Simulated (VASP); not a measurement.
The system is MnO.

```
CELL_PARAMETERS angstrom
4.45600 2.22800 2.22800
2.22800 4.45600 2.22800
2.22800 2.22800 4.45600
ATOMIC_POSITIONS crystal
Mn 0.00000 0.00000 0.00000
Mn 0.50000 0.50000 0.50000
O 0.25160 0.25140 0.24920
O 0.74980 0.74850 0.75140
```

| Item | Value |
| --- | --- |
| Program | VASP 6.6.1 |
| Task | relaxation of cell and atoms |
| Functional | PBE |
| Potentials or basis | VASP PAW PBE potentials, release 64 (Mn_pv, O) |
| Cutoff | 600 eV |
| k mesh | 3 × 3 × 3 |
| Occupations | fermi-dirac, width 0.1 eV |
| Spin | collinear spin, ferromagnetic start |
| Starting moments | [4.81, 4.81, 0.13, 0.13] μB |
| Hubbard terms | Mn d U = 6.0 eV |

At the start: pressure 7.5 GPa; volume 11.06 Å³/atom.

Where does the relaxation end?

Over 9 steps the energy falls by 12.6 meV/atom and the volume is 11.61 Å³/atom (+4.9 %); space group Fm-3m (No. 225, to 0.1 Å) before and after; moment 10.00 μB per cell.

The path:
| step | energy change (eV) | largest force (eV/Å) | pressure (GPa) | volume (Å³) |
| --- | --- | --- | --- | --- |
| 1 | 0.0000 | 0.1183 | 7.48 | 44.24 |
| 2 | -0.0372 | 0.0330 | -3.36 | 47.63 |
| 3 | -0.0498 | 0.0582 | -0.03 | 46.44 |
| 4 | -0.0498 | 0.0572 | -0.18 | 46.49 |
| 5 | -0.0501 | 0.0275 | -0.17 | 46.48 |
| 6 | -0.0502 | 0.0163 | -0.15 | 46.48 |
| 7 | -0.0502 | 0.0105 | 0.09 | 46.39 |
| 8 | -0.0502 | 0.0123 | 0.03 | 46.42 |
| 9 | -0.0502 | 0.0069 | 0.02 | 46.42 |

Final structure:
```yaml
crystal:
  lattice:
    - [4.52089, 2.25319, 2.25317]
    - [2.25319, 4.52089, 2.25317]
    - [2.25319, 2.25319, 4.52085]
  atoms:
    - { symbol: Mn, position: [0.00031, 0.99998, 0.00012] }
    - { symbol: Mn, position: [0.50030, 0.49998, 0.50014] }
    - { symbol: O, position: [0.25056, 0.25033, 0.24962] }
    - { symbol: O, position: [0.75023, 0.74961, 0.75072] }
```

Caveat: the k points lie up to 0.77 Å⁻¹ apart in the final cell; the run started ferromagnetic, and an antiferromagnetic order may lie lower in energy.

Cost: the PBE+U cell relaxation behind this (4 atoms in its input) took 10 min on one MPI rank of Intel Xeon (Emerald Rapids). The command was `mpirun -np 1 vasp_std > vasp.out`. The host was shared with other jobs, which can slow a run.
